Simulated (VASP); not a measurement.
Set up this calculation in VASP 6.6.1, as the native input.

| Property | Result |
| --- | --- |
| Task | single point |
| Functional | r2SCAN |
| Potentials or basis | VASP PAW PBE potentials, release 64 (Zn, O) |
| Cutoff | 660 eV |
| k mesh | 12 × 12 × 6 |
| Occupations | gaussian, width 0.01 eV |
| Spin | no spin polarisation |
| Dipole correction | no |
| Further INCAR settings | ALGO = Normal; EDIFF = 1e-06; NBANDS = 26 |

The system is ZnO.

```
Zn O
1.0
     3.40649    0.00000    0.00000
    -1.70325    2.80189    0.00000
     0.00000    0.00000    5.21095
Zn O
2 2
Direct
  0.33080 0.66160 0.99464
  0.66920 0.33840 0.49464
  0.32772 0.65544 0.38036
  0.67228 0.34456 0.88036
```

This cell differs from its parent crystal: uniaxial x strain +5.3%.

The input as run:

POSCAR

```
ZnO
1.0
    3.4064903979      0.0000000001      0.0000000000
   -1.7032451990      2.8018873799      0.0000000000
    0.0000000000      0.0000000000      5.2109518246
Zn O
2 2
Direct
    0.3307996556      0.6615993111     -0.0053599358
    0.6692003444      0.3384006889      0.4946400642
    0.3277201848      0.6554403695      0.3803599358
    0.6722798152      0.3445596305      0.8803599358
```

INCAR.step1

```
  PREC = Accurate
  ENCUT = 660
  ISMEAR = 0
  SIGMA = 0.01
  LREAL = False
  LASPH = True
  NELM = 120
  NBANDS = 26
  GGA = PE
  ALGO = Normal
  EDIFF = 1E-5
  LWAVE = True
  LCHARG = False
  GGA_COMPAT = False
```

INCAR.step2

```
  PREC = Accurate
  ENCUT = 660
  EDIFF = 1E-6
  ISMEAR = 0
  SIGMA = 0.01
  LREAL = False
  LASPH = True
  NELM = 120
  ALGO = Normal
  ISIF = 2
  LWAVE = False
  LCHARG = False
  METAGGA = R2SCAN
  LMIXTAU = True
  NBANDS = 26
  ISTART = 1
  GGA_COMPAT = False
```

KPOINTS

```
Automatic mesh
0
Gamma
  12 12 6
```

Potentials or basis: VASP PAW PBE potentials, release 64 (Zn, O).

Command:

```bash
$ cat potpaw_PBE.64/Zn/POTCAR potpaw_PBE.64/O/POTCAR > POTCAR
$ cp INCAR.step1 INCAR
$ mpirun -np 1 vasp_std > vasp.out
$ cp INCAR.step2 INCAR
$ mpirun -np 1 vasp_std > vasp.out
```

It gave:

The pressure is -6.6 GPa. The largest force is 0.019 eV/Å. The band gap on the k mesh is 1.13 eV.

Caveat: the cell differs from its parent crystal (uniaxial x strain +5.3%); the stress differs along the axes, from -10 to -5 GPa; the PAW data sets were made with another functional, which shifts forces and pressure a little.

It took 13 min on 1 thread of Oxide Virtual Turin-like Processor, on a shared host, peak memory 0.36 GiB.
